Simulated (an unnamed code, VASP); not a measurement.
**O: VASP beside the unnamed code**

```
O
1.0
    12.00000    0.00000    0.00000
     0.00000   12.30000    0.00000
     0.00000    0.00000   12.60000
O
2
Direct
  0.50000 0.50000 0.45159
  0.50000 0.50000 0.54841
```

Alike in both runs: task relaxation of the atoms; functional r2SCAN; k mesh 1 × 1 × 1; occupations fermi-dirac, width 0.01 eV; collinear spin.

```csv
,VASP,unnamed code
version,VASP 6.6.1,unnamed code
potentials or method,"VASP PAW PBE potentials, release 64 (O)","plane waves (500 eV) with PAW, scalar-relativistic"
plane-wave cutoff (eV),520,500
valence electrons in the cell,12,12
```

```csv
,VASP,unnamed code,unnamed code less VASP
net moment per atom (μB),1.00,1.00,0.000
size of the moment on the site where the two differ most (μB),0.83,0.57,-0.260
```

VASP's potentials were made for PBE, not for r2SCAN. Site moments also hang on the region over which each program counts them. The unnamed code's warnings: end state compared.

Noted on VASP's run: the standard files for N, O and F lose accuracy on very short bonds.
